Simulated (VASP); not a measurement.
# Te (P3_121) in VASP: notebook, part 2 of 2

VASP 6.6.1. The steps go on from the part before.

## Step 4: Single point, PBE

This run uses another cell than the first one, of 34.33 Å³/atom, 1.065 times its volume.

The input, INCAR:

```
SYSTEM = Te
ALGO = Normal
EDIFF = 1E-7
ENCUT = 520
GGA = PE
ISIF = 2
ISMEAR = -1
LASPH = .True.
LCHARG = .False.
LREAL = .False.
LWAVE = .False.
NBANDS = 16
NELM = 60
PREC = Accurate
SIGMA = 0.02
```

The input, KPOINTS:

```
k-points
0
Gamma
  6 6 4
  0 0 0
```

The input, POSCAR:

```
Te
1.0
    4.4712579917      0.0000000000      0.0000000000
   -2.2356289959      3.8722230077      0.0000000000
    0.0000000000      0.0000000000      5.9487466911
Te
3
Direct
    0.2641920560      0.0000000000      0.3333333333
    0.0000000000      0.2641920560      0.6666666667
    0.7358079440      0.7358079440      0.0000000000
```

Potentials or basis: VASP PAW PBE potentials, release 64 (Te).

Run with:

```sh
$ cat potpaw_PBE.64/Te/POTCAR > POTCAR
$ mpirun -np 1 vasp_std > vasp.out
```

OUTCAR:

```text
SYSTEM = Te
   EDIFF = 1E-7
   ENCUT = 520
   GGA = PE
   ISIF = 2
   ISMEAR = -1
   LASPH = .True.
   LREAL = .False.
   NELM = 60
   PREC = Accurate

 ion  position               nearest neighbor table
   1  0.264  0.000  0.333-   3 2.85   2 2.85   3 3.50   3 3.50   2 3.50   2 3.50
   2  0.000  0.264  0.667-   3 2.85   1 2.85   3 3.50   3 3.50   1 3.50   1 3.50
   3  0.736  0.736  0.000-   1 2.85   2 2.85   2 3.50   1 3.50   1 3.50   2 3.50

  LATTYP: Found a hexagonal cell.
 ALAT       =     4.4712579917
 C/A-ratio  =     1.3304413886

  Lattice vectors:

 A1 = (   4.4712579917,   0.0000000000,   0.0000000000)
 A2 = (  -2.2356289959,   3.8722230077,   0.0000000000)
 A3 = (   0.0000000000,   0.0000000000,   5.9487466911)

Analysis of symmetry for initial positions (statically):
=====================================================================
 Subroutine PRICEL returns:
 Original cell was already a primitive cell.

 Routine SETGRP: Setting up the symmetry group for a
 hexagonal supercell.

 Subroutine GETGRP returns: Found  6 space group operations
 (whereof  2 operations were pure point group operations)
 out of a pool of 24 trial point group operations.

The static configuration has the point symmetry C_2 .
 The point group associated with its full space group is D_3 .

Analysis of symmetry for dynamics (positions and initial velocities):
=====================================================================
 Subroutine PRICEL returns:
 Original cell was already a primitive cell.

 Routine SETGRP: Setting up the symmetry group for a
 hexagonal supercell.

 Subroutine GETGRP returns: Found  6 space group operations
 (whereof  2 operations were pure point group operations)
 out of a pool of 24 trial point group operations.

The dynamic configuration has the point symmetry C_2 .
 The point group associated with its full space group is D_3 .

 Subroutine INISYM returns: Found  6 space group operations
 (whereof  2 operations are pure point group operations),
 and found     1 'primitive' translations

----------------------------------------------------------------------------------------

                                     Primitive cell

  volume of cell :     102.9949

  direct lattice vectors                    reciprocal lattice vectors
     4.471257992  0.000000000  0.000000000     0.223650705  0.129124794  0.000000000
    -2.235628996  3.872223008  0.000000000     0.000000000  0.258249589  0.000000000
     0.000000000  0.000000000  5.948746691     0.000000000  0.000000000  0.168102636

  length of vectors
     4.471257992  4.471257992  5.948746691     0.258249589  0.258249589  0.168102636

  position of ions in fractional coordinates (direct lattice)
     0.264192056  0.000000000  0.333333333
     0.000000000  0.264192056  0.666666667
     0.735807944  0.735807944  0.000000000

  ion indices of the primitive-cell ions
   primitive index   ion index
                 1           1
                 2           2
                 3           3

----------------------------------------------------------------------------------------

 KPOINTS: k-points

Automatic generation of k-mesh.
 Grid dimensions read from file:
 generate k-points for:    6    6    4

 Generating k-lattice:

  Cartesian coordinates                     Fractional coordinates (reciprocal lattice)
     0.037275117  0.021520799  0.000000000     0.166666667 -0.000000000  0.000000000
     0.000000000  0.043041598  0.000000000     0.000000000  0.166666667  0.000000000
     0.000000000  0.000000000  0.042025659     0.000000000  0.000000000  0.250000000

  Length of vectors
     0.043041598  0.043041598  0.042025659

  Shift w.r.t. Gamma in fractional coordinates (k-lattice)
     0.000000000  0.000000000  0.000000000

 Subroutine IBZKPT returns following result:
 ===========================================

 Found     24 irreducible k-points:

 Following reciprocal coordinates:
            Coordinates               Weight
  0.000000  0.000000  0.000000      1.000000
  0.166667  0.000000  0.000000      6.000000
  0.333333  0.000000  0.000000      6.000000
  0.500000  0.000000  0.000000      3.000000
  0.166667  0.166667  0.000000      6.000000
  0.333333  0.166667  0.000000     12.000000
[... 16 lines left out ...]
  0.333333  0.166667  0.500000     12.000000
  0.333333  0.333333  0.500000      2.000000
   k-points           NKPTS =     24   k-points in BZ     NKDIM =     24   number of bands    NBANDS=     16
   number of dos      NEDOS =    301   number of ions     NIONS =      3
   total plane-waves  NPLWV =  62208
   dimension x,y,z NGX =    36 NGY =   36 NGZ =   48
   dimension x,y,z NGXF=    72 NGYF=   72 NGZF=   96
   ions per type =               3
   NGX,Y,Z   is equivalent  to a cutoff of  13.39, 13.39, 13.41 a.u.
   NGXF,Y,Z  is equivalent  to a cutoff of  26.77, 26.77, 26.83 a.u.
 SYSTEM =  Te
   PREC   = accura    normal or accurate (medium, high low for compatibility)
   ISTART =      0    job   : 0-new  1-cont  2-samecut
   ICHARG =      2    charge: 1-file 2-atom 10-const
   ISPIN  =      1    spin polarized calculation?
   LNONCOLLINEAR =      F non collinear calculations
   LSORBIT =      F    spin-orbit coupling
   LASPH  =      T    aspherical Exc in radial PAW
   ENCUT  =  520.0 eV  38.22 Ry    6.18 a.u.   8.31  8.31 11.06*2*pi/ulx,y,z
   NELM   =     60;   NELMIN=  2; NELMDL= -5     # of ELM steps
   EDIFF  = 0.1E-06   stopping-criterion for ELM
   LREAL  =      F    real-space projection
   EDIFFG = 0.1E-05   stopping-criterion for IOM
   NSW    =      0    number of steps for IOM
   IBRION =     -1    ionic relax: 0-MD 1-quasi-New 2-CG
   NFREE  =      0    steps in history (QN), initial steepest desc. (CG)
   ISIF   =      2    stress and relaxation
   ISYM   =      2    0-nonsym 1-usesym 2-fastsym
   POTIM  = 0.5000    time-step for ionic-motion
   TEBEG  =    0.0;   TEEND  =   0.0 temperature during run
   PSTRESS=    0.0 pullay stress
   NELECT =      18.0000    total number of electrons
   NUPDOWN=      -1.0000    fix difference up-down
   EMIN   =  10.00;   EMAX   =-10.00  energy-range for DOS
   EFERMI =   0.00;   METHOD = LEGACY
   ISMEAR =    -1;   SIGMA  =   0.02  broadening in eV -4-tet -1-fermi 0-gaus
   EFERMI_NEDOS =   21; number of points for ismear=-14 and -15
   IALGO  =     38    algorithm
   IMIX   =      4    mixing-type and parameters
     AMIX     =   0.40;   BMIX     =  1.00
     AMIX_MAG =   1.60;   BMIX_MAG =  1.00
  volume/ion in A,a.u.               =      34.33       231.68
  Fermi-wavevector in a.u.,A,eV,Ry     =   0.915294  1.729654 11.398452  0.837763
  Thomas-Fermi vector in A             =   2.040019
   LORBIT       =      0    0 simple, 1 ext, 2 COOP (PROOUT), +10 PAW based schemes
   GGA     = PE    functional components
   LHFCALC =     F    Hartree Fock is set to
   AEXX    =    0.0000 exact exchange contribution
   IVDW    =     0    specifies the selected vdW correction
   LEPSILON=     F    determine dielectric tensor
   LRPA    =     F    only Hartree local field effects (RPA)
 non-spin polarized calculation
  energy-cutoff  :      520.00
  volume of cell :      102.99
 maximum number of plane-waves:      2854
 NGX is ok and might be reduce to    36
   NGX = 17   NGY = 17   NGZ = 23

 number of electron      17.9999997 magnetization

 Free energy of the ion-electron system (eV)
  ---------------------------------------------------
  ext. energy  EPLUGINS =         0.00000000
  ---------------------------------------------------
  free energy    TOTEN  =        -9.41111739 eV

  energy without entropy =       -9.41098099  energy(sigma->0) =       -9.41104919

 E-fermi :   5.8729     XC(G=0):  -9.0115

 val. band max:        5.7848841297   @ k =   0.3333   0.3333   0.5000
 cond. band min:       5.9467301899   @ k =   0.3333   0.3333   0.5000
 fundamental gap:      0.1618460601
 Fermi energy:         5.8728625821

 k-point     1 :       0.0000    0.0000    0.0000
  band No.  band energies     occupation
      1      -7.7748      2.00000
      2      -4.4948      2.00000
      3      -4.4948      2.00000
      4       2.7554      2.00000
      5       3.0279      2.00000
      6       3.0279      2.00000
[... 433 lines left out ...]
      3      -4.1794      2.00000
      4       0.6694      2.00000
      5       0.8792      2.00000
      6       0.8792      2.00000
[... 8 lines left out ...]
     15      12.3078      0.00000
     16      12.8066      0.00000

------------------------ aborting loop because EDIFF is reached ----------------------------------------

  FORCE on cell =-STRESS in cart. coord.  units (eV):
  Direction    XX          YY          ZZ          XY          YZ          ZX
  --------------------------------------------------------------------------------------
  -------------------------------------------------------------------------------------
  Total        0.8542860      0.8542860      1.0209398     -0.0000000      0.0000000      0.0000000
  in kB       13.2891831     13.2891831     15.8816335     -0.0000000      0.0000000      0.0000000
  external PRESSURE =      14.1533332 kB  Pullay stress =       0.0000000 kB

 VOLUME and BASIS-vectors are now :
 -----------------------------------------------------------------------------
  energy-cutoff  :      520.00
  volume of cell :      102.99
      direct lattice vectors                 reciprocal lattice vectors
     4.471257992  0.000000000  0.000000000     0.223650705  0.129124794  0.000000000
    -2.235628996  3.872223008  0.000000000     0.000000000  0.258249589  0.000000000
     0.000000000  0.000000000  5.948746691     0.000000000  0.000000000  0.168102636

 POSITION                                       TOTAL-FORCE (eV/Angst)
 -----------------------------------------------------------------------------------
      1.18127      0.00000      1.98292         0.228672      0.000000      0.000000
     -0.59064      1.02301      3.96583        -0.114336      0.198035      0.000000
      1.64499      2.84921      0.00000        -0.114336     -0.198035      0.000000
 -----------------------------------------------------------------------------------
    total drift:                                0.000000     -0.000000      0.000000

  FREE ENERGIE OF THE ION-ELECTRON SYSTEM (eV)
  ---------------------------------------------------
  free  energy   TOTEN  =        -9.4111173945 eV

  energy  without entropy=       -9.4109809887  energy(sigma->0) =       -9.41104919
```

OSZICAR:

```text
N       E                     dE             d eps       ncg     rms          rms(c)
DAV:   1     0.719819129259E+02    0.71982E+02   -0.64368E+03   768   0.896E+02
DAV:   2    -0.472008978165E+01   -0.76702E+02   -0.72203E+02  1008   0.130E+02
DAV:   3    -0.934838224547E+01   -0.46283E+01   -0.46118E+01  1016   0.371E+01
DAV:   4    -0.943045120663E+01   -0.82069E-01   -0.82064E-01  1120   0.562E+00
DAV:   5    -0.943177314495E+01   -0.13219E-02   -0.13219E-02  1032   0.614E-01    0.121E+01
DAV:   6    -0.941433215089E+01    0.17441E-01   -0.18403E-02   960   0.808E-01    0.769E+00
DAV:   7    -0.941178509550E+01    0.25471E-02   -0.40359E-02   928   0.121E+00    0.295E-01
DAV:   8    -0.941104849029E+01    0.73661E-03   -0.75407E-03   824   0.476E-01    0.170E-01
DAV:   9    -0.941107890514E+01   -0.30415E-04   -0.21798E-04  1168   0.936E-02    0.122E-01
DAV:  10    -0.941112335777E+01   -0.44453E-04   -0.56076E-05   944   0.464E-02    0.242E-02
DAV:  11    -0.941111713167E+01    0.62261E-05   -0.18336E-05   936   0.263E-02    0.167E-02
DAV:  12    -0.941111719398E+01   -0.62313E-07   -0.23325E-06  1088   0.859E-03    0.406E-03
DAV:  13    -0.941111738202E+01   -0.18805E-06   -0.55472E-07   872   0.428E-03    0.456E-03
DAV:  14    -0.941111739447E+01   -0.12447E-07   -0.81884E-08   728   0.166E-03
   1 F= -.94111174E+01 E0= -.94110492E+01  d E =-.136406E-03
```

stdout:

```text
POSCAR found type information on POSCAR Te
 POSCAR found :  1 types and       3 ions
 scaLAPACK will be used
 LDA part: xc-table for (Slater+PW92), standard interpolation
 POSCAR, INCAR and KPOINTS ok, starting setup
 FFT: planning ... GRIDC
 FFT: planning ... GRID_SOFT
 FFT: planning ... GRID
 WAVECAR not read
 entering main loop
```

Wall time 17 s (1 thread of Intel Xeon 6975P-C (Granite Rapids), shared host); peak memory 0.24 GiB.

What came out:

```yaml
Free_energy: -9.4111 eV
Pressure: 1.4 GPa
Largest_force: 0.229 eV/Å
Band_gap_on_the_k_mesh: 0.16 eV, direct
```

Forces on the atoms (eV/Å):
```
Te   0.229  0.000  0.000
Te  -0.114  0.198  0.000
Te  -0.114 -0.198  0.000
```

Stress tensor (GPa, compression positive):
```
1.33 0.00 0.00
0.00 1.33 0.00
0.00 0.00 1.59
```

Levels at points of the mesh, in eV from the valence-band top:
```
           k point  band 5  band 6  band 7  band 8  band 9  band 10  band 11  band 12  band 13  band 14
(0.00, 0.00, 0.00)   -2.76   -2.76   -1.62   -1.62   -0.73     1.03     1.03     1.66     4.98     4.98
(0.50, 0.00, 0.00)   -4.36   -3.48   -3.42   -1.07   -0.82     0.93     1.03     3.07     3.72     7.30
(0.00, 0.00, 0.50)   -2.62   -2.62   -1.30   -1.02   -1.02     0.55     0.60     0.60     4.06     5.34
(0.50, 0.00, 0.50)   -3.66   -3.60   -2.35   -2.02   -0.20     0.78     1.94     2.56     4.58     5.35
```

Caveat: spin-orbit coupling is left out, which moves the levels of the heavy elements. A k mesh can miss the band edges.

## Step 5: Single point, LDA

This run uses another cell than the first one, of 34.33 Å³/atom, 1.065 times its volume.

The input, INCAR:

```
PREC = Accurate
ENCUT = 520
EDIFF = 1E-7
ISMEAR = 0
SIGMA = 0.01
LREAL = False
LASPH = True
NELM = 80
ALGO = Normal
ISIF = 2
LWAVE = False
LCHARG = True
GGA = CA
LELF = True
LVHAR = True
NBANDS = 16
```

The input, KPOINTS:

```
Automatic mesh
0
Gamma
  6 6 4
```

POSCAR is that of step 4.

Potentials or basis: VASP PAW LDA potentials, release 64 (Te).

Run with:

```sh
$ cat potpaw_LDA.64/Te/POTCAR > POTCAR
$ mpirun -np 1 vasp_std > vasp.out
```

It took 16 s on 1 thread of Intel Xeon 6975P-C (Granite Rapids), shared host; peak memory 0.2 GiB.

Results (log left out):

* Free energy: -11.3219 eV
* Pressure: -1.8 GPa
* Largest force: 0.143 eV/Å
* Band gap on the k mesh: 0.10 eV, direct

Forces in eV/Å, atoms in the order of the input:
```
Te   0.143  0.000  0.000
Te  -0.072  0.124  0.000
Te  -0.072 -0.124  0.000
```

Stress tensor (GPa, compression positive):
```
-1.79  0.00  0.00
 0.00 -1.79  0.00
 0.00  0.00 -1.92
```

Levels at points of the mesh, in eV from the valence-band top:
```tsv
k point	band 5	band 6	band 7	band 8	band 9	band 10	band 11	band 12	band 13	band 14
(0.00, 0.00, 0.00)	-2.77	-2.77	-1.62	-1.62	-0.72	0.99	0.99	1.62	4.90	4.90
(0.50, 0.00, 0.00)	-4.37	-3.48	-3.44	-1.07	-0.82	0.88	0.98	2.99	3.67	7.18
(0.00, 0.00, 0.50)	-2.61	-2.61	-1.29	-1.02	-1.02	0.52	0.53	0.53	4.02	5.28
(0.50, 0.00, 0.50)	-3.66	-3.61	-2.36	-2.02	-0.21	0.74	1.90	2.52	4.50	5.27
```

Caveat: spin-orbit coupling is left out, which moves the levels of the heavy elements.

## Step 6: Single point, r2SCAN+rVV10

This run uses another cell than the first one, of 34.33 Å³/atom, 1.065 times its volume.

POSCAR is that of step 5.

The input, INCAR.step1:

```
SYSTEM = Te
PREC = Accurate ; ENCUT = 520
ISMEAR = -1 ; SIGMA = 0.02
LREAL = .False. ; LASPH = .True.
NELM = 80 ; NBANDS = 16
GGA = PE ; ALGO = Normal
EDIFF = 1E-4 ; LWAVE = .True.
LCHARG = .False.
```

The input, INCAR.step2:

```
SYSTEM = Te
PREC = Accurate ; ENCUT = 520
EDIFF = 1E-7 ; ISMEAR = -1
SIGMA = 0.02 ; LREAL = .False.
LASPH = .True. ; NELM = 80
ALGO = Normal ; ISIF = 2
LWAVE = .False. ; LCHARG = .True.
METAGGA = R2SCAN ; LMIXTAU = .True.
LUSE_VDW = .True. ; IVDW_NL = 2
BPARAM = 11.95 ; CPARAM = 0.0093
LELF = .True. ; LVHAR = .True.
NBANDS = 16 ; ISTART = 1
```

The input, KPOINTS:

```
Automatic mesh
0
Gamma
  6 6 4
  0 0 0
```

Potentials or basis: VASP PAW PBE potentials, release 64 (Te).

Run with:

```sh
$ cat potpaw_PBE.64/Te/POTCAR > POTCAR
$ cp INCAR.step1 INCAR
$ mpirun -np 1 vasp_std > vasp.out
$ cp INCAR.step2 INCAR
$ mpirun -np 1 vasp_std > vasp.out
```

Wall time 2.3 min (1 thread of Intel Xeon 6975P-C (Granite Rapids), shared host); peak memory 0.48 GiB.

It converged, with:

* Free energy: -75.7388 eV
* Pressure: 0.2 GPa
* Largest force: 0.034 eV/Å
* Band gap on the k mesh: 0.32 eV, direct

Forces in eV/Å, atoms in the order of the input:
```
Te   0.034  0.000  0.000
Te  -0.017  0.030  0.000
Te  -0.017 -0.030  0.000
```

Levels at points of the mesh, in eV from the valence-band top:
```csv
k point,band 6,band 7,band 8,band 9,band 10,band 11,band 12,band 13
"(0.00, 0.00, 0.00)",-2.86,-1.71,-1.71,-0.81,1.14,1.14,1.81,5.31
"(0.50, 0.00, 0.00)",-3.67,-3.56,-1.14,-0.88,1.08,1.18,3.33,3.96
"(0.00, 0.00, 0.50)",-2.78,-1.43,-1.09,-1.09,0.62,0.77,0.77,4.41
"(0.50, 0.00, 0.50)",-3.75,-2.45,-2.12,-0.20,0.91,2.07,2.74,4.89
```

Caveat: the PAW data sets were made with another functional, which shifts forces and pressure a little; spin-orbit coupling is left out, which moves the levels of the heavy elements. A k mesh can miss the band edges.

## Step 7: Overview

```tsv
level	potentials or basis	cell	smearing	gap on the mesh (eV)	pressure (GPa)	largest force (eV/Å)
PBE+D3(BJ)	VASP PAW PBE potentials, release 64 (Te)	a = 4.324, b = 4.324, c = 5.972 Å, angles 90.0, 90.0, 120.0°, 3 atoms	fermi-dirac 0.02 eV	-	0.0	0.01
PBE+D4	VASP PAW PBE potentials, release 64 (Te)	a = 4.317, b = 4.317, c = 5.977 Å, angles 90.0, 90.0, 120.0°, 3 atoms	fermi-dirac 0.02 eV	-	0.0	0.01
PBE	VASP PAW PBE potentials, release 64 (Te)	a = 4.471, b = 4.471, c = 5.949 Å, angles 90.0, 90.0, 120.0°, 3 atoms	fermi-dirac 0.02 eV	0.16	1.4	0.23
LDA	VASP PAW LDA potentials, release 64 (Te)	a = 4.471, b = 4.471, c = 5.949 Å, angles 90.0, 90.0, 120.0°, 3 atoms	gaussian 0.01 eV	0.10	-1.8	0.14
r2SCAN+rVV10	VASP PAW PBE potentials, release 64 (Te)	a = 4.471, b = 4.471, c = 5.949 Å, angles 90.0, 90.0, 120.0°, 3 atoms	fermi-dirac 0.02 eV	0.32	0.2	0.03
```

Alike in all rows: task single point; no spin polarisation; k mesh 6 × 6 × 4; cutoff (eV) 520.

Caveats: spin-orbit coupling is left out, which moves the levels of the heavy elements; pairwise dispersion overbinds metals, which lowers pressure and volume (some runs); the PAW data sets were made with another functional, which shifts forces and pressure a little (some runs).

Total energies depend on the potentials used, so only differences within one code and one set of settings carry meaning.
